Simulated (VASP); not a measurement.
# SnO2 (P4_2/mnm) in VASP: notebook

SnO2 is run at these levels: r2SCAN; tasks: single point.

All numbers are computed with VASP 6.6.1; they aren't measurements. Logs are shortened: lines on timing, memory, paths and dates and some standing lists are left out, and cuts for length are marked.

### Step 1. The cell of the first run

Symmetry: P4_2/mnm, No. 136, tetragonal system. The conventional cell has a = 4.641 Å, b = 4.641 Å, c = 3.121 Å, α = 90.00°, β = 90.00°, γ = 90.00°. Sn (site symmetry mmm) has 6 O at 2.01 to 2.02 Å within 2.7 Å. O (site symmetry m2m) has 3 Sn at 2.01 to 2.02 Å and 1 O at 2.53 Å within 2.7 Å.

### Step 2. Single point, r2SCAN

The input, POSCAR:

```
SnO2
1.0
    4.6412789831      0.0000000000      0.0000000000
    0.0000000000      4.6412789831      0.0000000000
    0.0000000000      0.0000000000      3.1214511354
Sn O
2 4
Direct
    0.5000000000      0.5000000000      0.5000000000
    0.0000000000      0.0000000000      0.0000000000
    0.8071000000      0.1929000000      0.5000000000
    0.6929000000      0.6929000000      0.0000000000
    0.1929000000      0.8071000000      0.5000000000
    0.3071000000      0.3071000000      0.0000000000
```

The input, INCAR.step1:

```
SYSTEM = SnO2
  PREC = Accurate
  ENCUT = 520
  ISMEAR = -1
  SIGMA = 0.05
  LREAL = .False.
  LASPH = .True.
  NELM = 100
  NBANDS = 35
  GGA = PE
  ALGO = Normal
  EDIFF = 1E-4
  LWAVE = .True.
  LCHARG = .False.
```

The input, INCAR.step2:

```
SYSTEM = SnO2
  PREC = Accurate
  ENCUT = 520
  EDIFF = 1E-6
  ISMEAR = -1
  SIGMA = 0.05
  LREAL = .False.
  LASPH = .True.
  NELM = 100
  ALGO = Normal
  ISIF = 2
  LWAVE = .False.
  LCHARG = .False.
  METAGGA = R2SCAN
  LMIXTAU = .True.
  NBANDS = 35
  ISTART = 1
```

The input, KPOINTS:

```
Automatic mesh
0
Gamma
  6 6 8
  0 0 0
```

Potentials or basis: VASP PAW PBE potentials, release 64 (Sn_d, O).

On the command line:

```sh
cat potpaw_PBE.64/Sn_d/POTCAR potpaw_PBE.64/O/POTCAR > POTCAR
cp INCAR.step1 INCAR
mpirun -np 1 vasp_std > vasp.out
cp INCAR.step2 INCAR
mpirun -np 1 vasp_std > vasp.out
```

OUTCAR:

```text
SYSTEM = SnO2
   PREC = Accurate
   ENCUT = 520
   EDIFF = 1E-6
   ISMEAR = -1
   LREAL = .False.
   LASPH = .True.
   NELM = 100
   ISIF = 2
   METAGGA = R2SCAN
   ISTART = 1

 ion  position               nearest neighbor table
   1  0.500  0.500  0.500-   4 2.01   6 2.01   4 2.01   6 2.01   5 2.02   3 2.02   2 3.63   2 3.63
                             2 3.63   2 3.63   2 3.63   2 3.63   2 3.63   2 3.63
   2  0.000  0.000  0.000-   3 2.01   5 2.01   3 2.01   5 2.01   4 2.02   6 2.02   1 3.63   1 3.63
                             1 3.63   1 3.63   1 3.63   1 3.63   1 3.63   1 3.63
   3  0.807  0.193  0.500-   2 2.01   2 2.01   1 2.02
   4  0.693  0.693  0.000-   1 2.01   1 2.01   2 2.02
   5  0.193  0.807  0.500-   2 2.01   2 2.01   1 2.02
   6  0.307  0.307  0.000-   1 2.01   1 2.01   2 2.02

  LATTYP: Found a simple tetragonal cell.
 ALAT       =     4.6412789831
 C/A-ratio  =     0.6725411566

  Lattice vectors:

 A1 = (   4.6412789831,   0.0000000000,   0.0000000000)
 A2 = (   0.0000000000,   4.6412789831,   0.0000000000)
 A3 = (   0.0000000000,   0.0000000000,   3.1214511354)

Analysis of symmetry for initial positions (statically):
=====================================================================
 Subroutine PRICEL returns:
 Original cell was already a primitive cell.

 Routine SETGRP: Setting up the symmetry group for a
 simple tetragonal supercell.

 Subroutine GETGRP returns: Found 16 space group operations
 (whereof  8 operations were pure point group operations)
 out of a pool of 16 trial point group operations.

The static configuration has the point symmetry D_2h.
 The point group associated with its full space group is D_4h.

Analysis of symmetry for dynamics (positions and initial velocities):
=====================================================================
 Subroutine PRICEL returns:
 Original cell was already a primitive cell.

 Routine SETGRP: Setting up the symmetry group for a
 simple tetragonal supercell.

 Subroutine GETGRP returns: Found 16 space group operations
 (whereof  8 operations were pure point group operations)
 out of a pool of 16 trial point group operations.

The dynamic configuration has the point symmetry D_2h.
 The point group associated with its full space group is D_4h.

 Subroutine INISYM returns: Found 16 space group operations
 (whereof  8 operations are pure point group operations),
 and found     1 'primitive' translations

----------------------------------------------------------------------------------------

                                     Primitive cell

  volume of cell :      67.2406

  direct lattice vectors                    reciprocal lattice vectors
     4.641278983  0.000000000  0.000000000     0.215457852  0.000000000  0.000000000
     0.000000000  4.641278983  0.000000000     0.000000000  0.215457852  0.000000000
     0.000000000  0.000000000  3.121451135     0.000000000  0.000000000  0.320363817

  length of vectors
     4.641278983  4.641278983  3.121451135     0.215457852  0.215457852  0.320363817

  position of ions in fractional coordinates (direct lattice)
     0.500000000  0.500000000  0.500000000
     0.000000000  0.000000000  0.000000000
     0.807100000  0.192900000  0.500000000
     0.692900000  0.692900000  0.000000000
     0.192900000  0.807100000  0.500000000
     0.307100000  0.307100000  0.000000000

  ion indices of the primitive-cell ions
   primitive index   ion index
                 1           1
                 2           2
                 3           3
                 4           4
                 5           5
                 6           6

----------------------------------------------------------------------------------------

 KPOINTS: Automatic mesh

Automatic generation of k-mesh.
 Grid dimensions read from file:
 generate k-points for:    6    6    8

 Generating k-lattice:

  Cartesian coordinates                     Fractional coordinates (reciprocal lattice)
     0.035909642  0.000000000  0.000000000     0.166666667  0.000000000  0.000000000
     0.000000000  0.035909642  0.000000000     0.000000000  0.166666667  0.000000000
     0.000000000  0.000000000  0.040045477     0.000000000  0.000000000  0.125000000

  Length of vectors
     0.035909642  0.035909642  0.040045477

  Shift w.r.t. Gamma in fractional coordinates (k-lattice)
     0.000000000  0.000000000  0.000000000

 Subroutine IBZKPT returns following result:
 ===========================================

 Found     50 irreducible k-points:

 Following reciprocal coordinates:
            Coordinates               Weight
  0.000000  0.000000  0.000000      1.000000
  0.166667  0.000000  0.000000      4.000000
  0.333333  0.000000  0.000000      4.000000
  0.500000  0.000000  0.000000      2.000000
  0.166667  0.166667  0.000000      4.000000
  0.333333  0.166667  0.000000      8.000000
[... 16 lines left out ...]
  0.333333  0.000000  0.250000      8.000000
  0.500000  0.000000  0.250000      4.000000
 [... further k-points ...]
   k-points           NKPTS =     50   k-points in BZ     NKDIM =     50   number of bands    NBANDS=     35
   number of dos      NEDOS =    301   number of ions     NIONS =      6
   total plane-waves  NPLWV =  31104
   dimension x,y,z NGX =    36 NGY =   36 NGZ =   24
   dimension x,y,z NGXF=    72 NGYF=   72 NGZF=   48
   ions per type =               2   4
   NGX,Y,Z   is equivalent  to a cutoff of  12.89, 12.89, 12.78 a.u.
   NGXF,Y,Z  is equivalent  to a cutoff of  25.79, 25.79, 25.56 a.u.
 SYSTEM =  SnO2
   PREC   = accura    normal or accurate (medium, high low for compatibility)
   ISTART =      1    job   : 0-new  1-cont  2-samecut
   ICHARG =      0    charge: 1-file 2-atom 10-const
   ISPIN  =      1    spin polarized calculation?
   LNONCOLLINEAR =      F non collinear calculations
   LSORBIT =      F    spin-orbit coupling
   LASPH  =      T    aspherical Exc in radial PAW
   ENCUT  =  520.0 eV  38.22 Ry    6.18 a.u.   8.63  8.63  5.80*2*pi/ulx,y,z
   NELM   =    100;   NELMIN=  2; NELMDL=  0     # of ELM steps
   EDIFF  = 0.1E-05   stopping-criterion for ELM
   LREAL  =      F    real-space projection
   EDIFFG = 0.1E-04   stopping-criterion for IOM
   NSW    =      0    number of steps for IOM
   IBRION =     -1    ionic relax: 0-MD 1-quasi-New 2-CG
   NFREE  =      0    steps in history (QN), initial steepest desc. (CG)
   ISIF   =      2    stress and relaxation
   ISYM   =      2    0-nonsym 1-usesym 2-fastsym
   POTIM  = 0.5000    time-step for ionic-motion
   TEBEG  =    0.0;   TEEND  =   0.0 temperature during run
   PSTRESS=    0.0 pullay stress
   NELECT =      52.0000    total number of electrons
   NUPDOWN=      -1.0000    fix difference up-down
   EMIN   =  10.00;   EMAX   =-10.00  energy-range for DOS
   EFERMI =   0.00;   METHOD = LEGACY
   ISMEAR =    -1;   SIGMA  =   0.05  broadening in eV -4-tet -1-fermi 0-gaus
   EFERMI_NEDOS =   21; number of points for ismear=-14 and -15
   IALGO  =     38    algorithm
   IMIX   =      4    mixing-type and parameters
     AMIX     =   0.40;   BMIX     =  1.00
     AMIX_MAG =   1.60;   BMIX_MAG =  1.00
  volume/ion in A,a.u.               =      11.21        75.63
  Fermi-wavevector in a.u.,A,eV,Ry     =   1.502676  2.839646 30.722429  2.258035
  Thomas-Fermi vector in A             =   2.613885
   LORBIT       =      0    0 simple, 1 ext, 2 COOP (PROOUT), +10 PAW based schemes
   METAGGA = R2SCAN    functional components
   LHFCALC =     F    Hartree Fock is set to
   AEXX    =    0.0000 exact exchange contribution
   IVDW    =     0    specifies the selected vdW correction
   LEPSILON=     F    determine dielectric tensor
   LRPA    =     F    only Hartree local field effects (RPA)
 non-spin polarized calculation
  energy-cutoff  :      520.00
  volume of cell :       67.24
 maximum number of plane-waves:      1836
 NGX is ok and might be reduce to    36

 number of electron      51.9999991 magnetization

 Free energy of the ion-electron system (eV)
  ---------------------------------------------------
  ext. energy  EPLUGINS =         0.00000000
  ---------------------------------------------------
  free energy    TOTEN  =       -84.26334969 eV

  energy without entropy =      -84.26334969  energy(sigma->0) =      -84.26334969

 E-fermi :   7.4575     XC(G=0): -12.4061

 val. band max:        6.4539288154   @ k =   0.0000   0.0000   0.0000
 cond. band min:       9.2282045805   @ k =   0.0000   0.0000   0.0000
 fundamental gap:      2.7742757651
 Fermi energy:         7.4575220118

 k-point     1 :       0.0000    0.0000    0.0000
  band No.  band energies     occupation
      1     -15.4498      2.00000
      2     -14.5134      2.00000
      3     -13.8656      2.00000
      4     -13.8656      2.00000
      5     -13.8508      2.00000
      6     -13.8254      2.00000
[... 27 lines left out ...]
     34      20.4834      0.00000
     35      20.4834      0.00000

 k-point     2 :       0.1667    0.0000    0.0000
  band No.  band energies     occupation
      1     -15.3956      2.00000
      2     -14.5320      2.00000
      3     -13.9397      2.00000
      4     -13.8634      2.00000
      5     -13.8633      2.00000
      6     -13.8325      2.00000
[... 27 lines left out ...]
     34      20.3733      0.00000
     35      20.4362      0.00000

 k-point     3 :       0.3333    0.0000    0.0000
  band No.  band energies     occupation
      1     -15.2364      2.00000
      2     -14.7023      2.00000
      3     -13.9788      2.00000
      4     -13.8588      2.00000
      5     -13.8586      2.00000
      6     -13.8577      2.00000
[... 27 lines left out ...]
     34      20.0947      0.00000
     35      20.3320      0.00000
[... 723 lines left out ...]
 k-point    23 :       0.3333    0.0000    0.2500
  band No.  band energies     occupation
      1     -15.0794      2.00000
      2     -14.8914      2.00000
      3     -14.4363      2.00000
      4     -14.0613      2.00000
      5     -13.7167      2.00000
      6     -13.6893      2.00000
[... 27 lines left out ...]
     34      20.0939      0.00000
     35      20.2137      0.00000

 k-point    24 :       0.5000    0.0000    0.2500
  band No.  band energies     occupation
      1     -15.0123      2.00000
      2     -15.0123      2.00000
      3     -14.2488      2.00000
      4     -14.2488      2.00000
      5     -13.6885      2.00000
      6     -13.6885      2.00000
[... 27 lines left out ...]
     34      20.2021      0.00000
     35      20.6832      0.00000

 [... further k-points ...]
[... 5 lines left out ...]
  --------------------------------------------------------------------------------------
  -------------------------------------------------------------------------------------
  Total        7.9979137      7.9979137     10.9173811      0.0000000      0.0000000      0.0000000
  in kB      190.5703822    190.5703822    260.1340278      0.0000000      0.0000000      0.0000000
  external PRESSURE =     213.7582641 kB  Pullay stress =       0.0000000 kB

 VOLUME and BASIS-vectors are now :
 -----------------------------------------------------------------------------
  energy-cutoff  :      520.00
  volume of cell :       67.24
      direct lattice vectors                 reciprocal lattice vectors
     4.641278983  0.000000000  0.000000000     0.215457852  0.000000000  0.000000000
     0.000000000  4.641278983  0.000000000     0.000000000  0.215457852  0.000000000
     0.000000000  0.000000000  3.121451135     0.000000000  0.000000000  0.320363817

 POSITION                                       TOTAL-FORCE (eV/Angst)
 -----------------------------------------------------------------------------------
      2.32064      2.32064      1.56073        -0.000000      0.000000     -0.000000
      0.00000      0.00000      0.00000        -0.000000      0.000000     -0.000000
      3.74598      0.89530      1.56073        -0.405363      0.405363     -0.000000
      3.21594      3.21594      0.00000         0.405363      0.405363     -0.000000
      0.89530      3.74598      1.56073         0.405363     -0.405363     -0.000000
      1.42534      1.42534      0.00000        -0.405363     -0.405363      0.000000
 -----------------------------------------------------------------------------------
    total drift:                               -0.000000      0.000000      0.000000

  FREE ENERGIE OF THE ION-ELECTRON SYSTEM (eV)
  ---------------------------------------------------
  free  energy   TOTEN  =       -84.2633496918 eV

  energy  without entropy=      -84.2633496918  energy(sigma->0) =      -84.26334969
```

Wall time 2.4 min (1 thread of Intel Xeon 6975P-C (Granite Rapids), shared host); peak memory 0.24 GiB.

Results:

```yaml
Free_energy: -84.2633 eV
Pressure: 21.4 GPa
Largest_force: 0.573 eV/Å
Band_gap_on_the_k_mesh: 2.77 eV
```

Forces on the atoms (eV/Å):
```
Sn   0.000  0.000  0.000
Sn   0.000  0.000  0.000
O   -0.405  0.405  0.000
O    0.405  0.405  0.000
O    0.405 -0.405  0.000
O   -0.405 -0.405  0.000
```

Stress tensor (GPa, compression positive):
```
19.06  0.00  0.00
 0.00 19.06  0.00
 0.00  0.00 26.01
```

Caveat: the stress differs along the axes, from 19 to 26 GPa; the PAW data sets were made with another functional, which shifts forces and pressure a little; spin-orbit coupling is left out, which moves the levels of the heavy elements. r2SCAN opens gaps a little over a GGA but as a rule still falls short of measured ones.

### Step 3. Single point, r2SCAN

This run uses another cell than the first one, of 11.45 Å³/atom.

Edit POSCAR of step 2 so:

```diff
@@ -2,5 +2,5 @@
 1.0
-    4.6412789831      0.0000000000      0.0000000000
-    0.0000000000      4.6412789831      0.0000000000
-    0.0000000000      0.0000000000      3.1214511354
+    4.6739651233      0.0000000000      0.0000000000
+    0.0000000000      4.6739651233      0.0000000000
+    0.0000000000      0.0000000000      3.1434339099
 Sn O
```

The input, INCAR.step1:

```
ALGO = Normal ; EDIFF = 1E-4
ENCUT = 520 ; GGA = PE
ISMEAR = -1 ; LASPH = T
LCHARG = F ; LREAL = F
LWAVE = T ; NBANDS = 35
NELM = 80 ; PREC = Accurate
SIGMA = 0.05
```

The input, INCAR.step2:

```
ALGO = Normal ; EDIFF = 1E-7
ENCUT = 520 ; ISIF = 2
ISMEAR = -1 ; ISTART = 1
LASPH = T ; LCHARG = F
LMIXTAU = T ; LREAL = F
LWAVE = F ; METAGGA = R2SCAN
NBANDS = 35 ; NELM = 80
PREC = Accurate ; SIGMA = 0.05
```

The input, KPOINTS:

```
k-points
0
Gamma
  6 6 8
```

Potentials or basis: VASP PAW PBE potentials, release 64 (Sn_d, O).

On the command line:

```sh
cat potpaw_PBE.64/Sn_d/POTCAR potpaw_PBE.64/O/POTCAR > POTCAR
cp INCAR.step1 INCAR
mpirun -np 1 vasp_std > vasp.out
cp INCAR.step2 INCAR
mpirun -np 1 vasp_std > vasp.out
```

Run time: 3 min. Hardware: 1 thread of Intel Xeon 6975P-C (Granite Rapids), shared host; peak memory 0.24 GiB.

Results (log left out):

```
Free energy            : -84.4286 eV
Pressure               : 15.1 GPa
Largest force          : 0.467 eV/Å
Band gap on the k mesh : 2.50 eV
```

Forces on the atoms (eV/Å):
```
Sn   0.000  0.000  0.000
Sn   0.000  0.000  0.000
O   -0.330  0.330  0.000
O    0.330  0.330  0.000
O    0.330 -0.330  0.000
O   -0.330 -0.330  0.000
```

Stress tensor (GPa, compression positive):
```
13.42  0.00  0.00
 0.00 13.42  0.00
 0.00  0.00 18.49
```

Levels at points of the mesh, in eV from the valence-band top:
| k point | band 23 | band 24 | band 25 | band 26 | band 27 | band 28 | band 29 | band 30 |
| --- | --- | --- | --- | --- | --- | --- | --- | --- |
| (0.00, 0.00, 0.00) | -1.17 | -0.82 | -0.82 | 0.00 | 2.50 | 7.31 | 7.40 | 7.40 |
| (0.50, 0.00, 0.00) | -1.14 | -1.14 | -0.66 | -0.66 | 5.65 | 5.65 | 8.14 | 8.14 |
| (0.50, 0.50, 0.00) | -1.26 | -1.26 | -0.97 | -0.97 | 6.09 | 6.09 | 8.64 | 8.64 |
| (0.00, 0.00, 0.50) | -1.81 | -1.81 | -1.35 | -1.35 | 7.63 | 7.63 | 10.96 | 10.96 |
| (0.50, 0.00, 0.50) | -1.21 | -1.21 | -0.62 | -0.62 | 7.92 | 7.92 | 9.35 | 9.35 |
| (0.50, 0.50, 0.50) | -1.03 | -1.03 | -0.92 | -0.92 | 6.22 | 6.22 | 9.90 | 9.90 |

Caveat: the stress differs along the axes, from 13 to 18 GPa; the PAW data sets were made with another functional, which shifts forces and pressure a little; spin-orbit coupling is left out, which moves the levels of the heavy elements. r2SCAN opens gaps a little over a GGA but as a rule still falls short of measured ones.

### Step 4. Single point, r2SCAN

This run uses another cell than the first one, of 11.68 Å³/atom.

Edit POSCAR of step 3 so:

```diff
@@ -2,5 +2,5 @@
 1.0
-    4.6739651233      0.0000000000      0.0000000000
-    0.0000000000      4.6739651233      0.0000000000
-    0.0000000000      0.0000000000      3.1434339099
+    4.7062003841      0.0000000000      0.0000000000
+    0.0000000000      4.7062003841      0.0000000000
+    0.0000000000      0.0000000000      3.1651134496
 Sn O
```

The input, INCAR.step1:

```
SYSTEM = SnO2
  PREC = Accurate
  ENCUT = 520
  ISMEAR = -1
  SIGMA = 0.05
  LREAL = .FALSE.
  LASPH = .TRUE.
  NELM = 60
  NBANDS = 35
  GGA = PE
  ALGO = Normal
  EDIFF = 1E-4
  LWAVE = .TRUE.
  LCHARG = .FALSE.
```

The input, INCAR.step2:

```
SYSTEM = SnO2
  PREC = Accurate
  ENCUT = 520
  EDIFF = 1E-7
  ISMEAR = -1
  SIGMA = 0.05
  LREAL = .FALSE.
  LASPH = .TRUE.
  NELM = 60
  ALGO = Normal
  ISIF = 2
  LWAVE = .FALSE.
  LCHARG = .TRUE.
  METAGGA = R2SCAN
  LMIXTAU = .TRUE.
  LELF = .TRUE.
  LVHAR = .TRUE.
  NBANDS = 35
  ISTART = 1
```

The input, KPOINTS:

```
Automatic mesh
0
G
  6 6 8
  0 0 0
```

On the command line:

```sh
cat potpaw_PBE.64/Sn_d/POTCAR potpaw_PBE.64/O/POTCAR > POTCAR
cp INCAR.step1 INCAR
mpirun -np 1 vasp_std > vasp.out
cp INCAR.step2 INCAR
mpirun -np 1 vasp_std > vasp.out
```

Wall time 2.9 min (1 thread of Intel Xeon 6975P-C (Granite Rapids), shared host); peak memory 0.24 GiB.

It converged, with:

| Quantity | Value |
| --- | --- |
| Free energy | -84.5409 eV |
| Pressure | 9.5 GPa |
| Largest force | 0.368 eV/Å |
| Band gap on the k mesh | 2.24 eV |

Forces in eV/Å, atoms in the order of the input:
```
Sn   0.000  0.000  0.000
Sn   0.000  0.000  0.000
O   -0.260  0.260  0.000
O    0.260  0.260  0.000
O    0.260 -0.260  0.000
O   -0.260 -0.260  0.000
```

Stress tensor (GPa, compression positive):
```
 8.38  0.00  0.00
 0.00  8.38  0.00
 0.00  0.00 11.75
```

Levels at points of the mesh, in eV from the valence-band top:
```tsv
k point	band 23	band 24	band 25	band 26	band 27	band 28	band 29	band 30
(0.00, 0.00, 0.00)	-1.19	-0.80	-0.80	0.00	2.24	7.11	7.28	7.28
(0.50, 0.00, 0.00)	-1.15	-1.15	-0.65	-0.65	5.40	5.40	8.01	8.01
(0.50, 0.50, 0.00)	-1.27	-1.27	-0.95	-0.95	5.83	5.83	8.48	8.48
(0.00, 0.00, 0.50)	-1.75	-1.75	-1.32	-1.32	7.35	7.35	10.80	10.80
(0.50, 0.00, 0.50)	-1.17	-1.17	-0.64	-0.64	7.64	7.64	9.16	9.16
(0.50, 0.50, 0.50)	-1.00	-1.00	-0.89	-0.89	5.98	5.98	9.79	9.79
```

Caveat: the cell stands under pressure; the PAW data sets were made with another functional, which shifts forces and pressure a little; spin-orbit coupling is left out, which moves the levels of the heavy elements. r2SCAN opens gaps a little over a GGA but as a rule still falls short of measured ones.

### Step 5. Overview

```csv
cell,gap on the mesh (eV),pressure (GPa),largest force (eV/Å)
"a = 4.641, b = 4.641, c = 3.121 Å, 6 atoms",2.77,21.4,0.57
"a = 4.674, b = 4.674, c = 3.143 Å, 6 atoms",2.50,15.1,0.47
"a = 4.706, b = 4.706, c = 3.165 Å, 6 atoms",2.24,9.5,0.37
```

Alike in all rows: task single point; level r2SCAN; potentials or basis VASP PAW PBE potentials, release 64 (Sn_d, O); no spin polarisation; k mesh 6 × 6 × 8; cutoff (eV) 520; smearing fermi-dirac 0.05 eV.

Caveats: the PAW data sets were made with another functional, which shifts forces and pressure a little; spin-orbit coupling is left out, which moves the levels of the heavy elements; the stress differs along the axes, from 19 to 26 GPa (at least some runs); the stress differs along the axes, from 13 to 18 GPa (at least some runs); the cell stands under pressure (at least some runs).

Total energies depend on the potentials used, so only differences within one code and one set of settings carry meaning.
